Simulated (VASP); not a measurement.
AgI, 4 atoms in the cell. Symmetry: P6_3mc, No. 186, hexagonal system. Conventional cell: a = 4.680 Å, b = 4.680 Å, c = 7.667 Å, α = 90.00°, β = 90.00°, γ = 120.00°. I (site symmetry 3m) has 4 Ag at 2.84 to 2.88 Å within 3.7 Å. Within 3.7 Å of Ag (site symmetry 3m) lie 4 I at 2.84 to 2.88 Å. 

| Item | Value |
| --- | --- |
| Program | VASP 6.6.1 |
| Task | single point |
| Functional | PBEsol |
| Potentials or basis | VASP PAW PBE potentials, release 64 (I, Ag) |
| Cutoff | 500 eV |
| k mesh | 7 × 7 × 4 |
| Occupations | fermi-dirac, width 0.05 eV |
| Spin | no spin polarisation |
| Dipole correction | no |
| Further INCAR settings | ALGO = Normal; EDIFF = 1e-06; NBANDS = 26 |

Potentials or basis: VASP PAW PBE potentials, release 64 (I, Ag).

Launch:

```sh
$ cat potpaw_PBE.64/I/POTCAR potpaw_PBE.64/Ag/POTCAR > POTCAR
$ mpirun -np 1 vasp_std > vasp.out
```

Hardware: 1 thread of Intel Xeon 8259CL, on a shared host.

Problem. Estimate the wall time of this run.

Solution. It took 84 s on 1 thread of Intel Xeon 8259CL, with other jobs on the host, peak memory 0.29 GiB. Counts: scf iterations 14, k points 24.
